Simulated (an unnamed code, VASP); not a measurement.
One calculation of Na2S, two programs

The input POSCAR:

```
Na2S
1.0
    0.0000000000      3.2341358400      3.2341358400
    3.2341358400      0.0000000000      3.2341358400
    3.2341358400      3.2341358400      0.0000000000
Na S
2 1
Direct
    0.2500000000      0.2500000000      0.2500000000
    0.7500000000      0.7500000000      0.7500000000
    0.0000000000      0.0000000000      0.0000000000
```

Contents of INCAR.step1:

```
SYSTEM = Na2S
ALGO = Normal ; EDIFF = 1E-5
EDIFFG = -0.01 ; ENCUT = 500
GGA = PE ; GGA_COMPAT = .FALSE.
IBRION = 2 ; ISMEAR = -1
LASPH = .TRUE. ; LCHARG = .FALSE.
LREAL = .FALSE. ; LWAVE = .TRUE.
NELM = 120 ; NELMIN = 4
NSW = 100 ; PREC = Accurate
SIGMA = 0.02
```

File INCAR.step2:

```
SYSTEM = Na2S
ALGO = Normal ; EDIFF = 1E-7
EDIFFG = -0.01 ; ENCUT = 500
GGA_COMPAT = .FALSE. ; IBRION = 2
ISIF = 2 ; ISMEAR = -1
ISTART = 1 ; LASPH = .TRUE.
LCHARG = .FALSE. ; LMIXTAU = .TRUE.
LREAL = .FALSE. ; LWAVE = .FALSE.
METAGGA = R2SCAN ; NELM = 120
NELMIN = 4 ; NSW = 50
PREC = Accurate ; SIGMA = 0.02
```

Contents of KPOINTS:

```
k-points
0
G
  8 8 8
  0 0 0
```

Input for the unnamed code:

```yaml
crystal:
  lattice:
    - [0.0, 3.23413584, 3.23413584]
    - [3.23413584, 0.0, 3.23413584]
    - [3.23413584, 3.23413584, 0.0]
  atoms:
    - { symbol: Na, position: [0.25, 0.25, 0.25] }
    - { symbol: Na, position: [0.75, 0.75, 0.75] }
    - { symbol: S, position: [0.0, 0.0, 0.0] }
  symmetry: { tolerance: 0.0003 }
hamiltonian:
  xc: r2scan
  pseudopotentials: { kind: paw, paw: { folder: soft_1 } }
basis:
  ecutwfc: 500
magnetization:
  spin_polarized: false
scf:
  occupations: { method: fermi_dirac, width: 0.02 }
kpoints:
  mp_grid: { grid: [8, 8, 8], shift: [0, 0, 0] }
  band_path:
    path:
      - [0.0, 0.0, 0.0]
      - [0.5, 0.0, 0.5]
      - [0.625, 0.25, 0.625]
      - [0.375, 0.375, 0.75]
      - [0.0, 0.0, 0.0]
      - [0.5, 0.5, 0.5]
      - [0.5, 0.25, 0.75]
      - [0.5, 0.0, 0.5]
    npoints: 10
output:
  forces: true
  stress: true
  eigenvalues: true
  write_potential: true
  elf: true
  volumetric_format: npy
  dos: { e_range: [-12, 8], de: 0.05 }
relax:
  max_steps: 30
```

Alike in both runs: task relaxation of the atoms; functional r2SCAN; k mesh 8 × 8 × 8; occupations fermi-dirac, width 0.02 eV; no spin polarisation.

|  | VASP | unnamed code |
| --- | --- | --- |
| version | VASP 6.6.1 | unnamed code |
| potentials or method | VASP PAW PBE potentials, release 64 (Na_pv, S) | PAW plane waves |
| plane-wave cutoff (eV) | 500 | 500 |
| valence electrons in the cell | 20 | 24 |

The unnamed code gave:

| Item | Value |
| --- | --- |
| gap on the k mesh at the Fermi level, each at its own relaxed structure (eV) | 3.16 |

Problem. Estimate VASP's values.

Solution. gap on the k mesh at the Fermi level, each at its own relaxed structure (eV): 3.18.

VASP's potentials were made for PBE, not for r2SCAN. VASP's potentials hold 20 valence electrons a cell and the unnamed code's 24, so a difference there can come from the potentials and not from the codes. The unnamed code's warnings: stress scf threshold loose.

Noted on VASP's run: the relaxation stopped at its first step, so nothing moved.

Time and hardware:

|  | unnamed code | VASP |
| --- | --- | --- |
| wall time | 8.2 s | not given |
| run on | 2 threads | 1 core |
| processor | Arm Neoverse V1 | AMD EPYC 9R45 (Zen 5) |
| launch command | `dft run input.yaml --threads 2 --pin off --max-ram 5632MiB --backend cpu --events-out ev --progress --plain --runs-dir out` | `mpirun -np 1 vasp_std > vasp.out` |

Each run was timed once on a host shared with other jobs, which can slow it. The unnamed code's time covers its whole relaxation. The unnamed code was a development build.
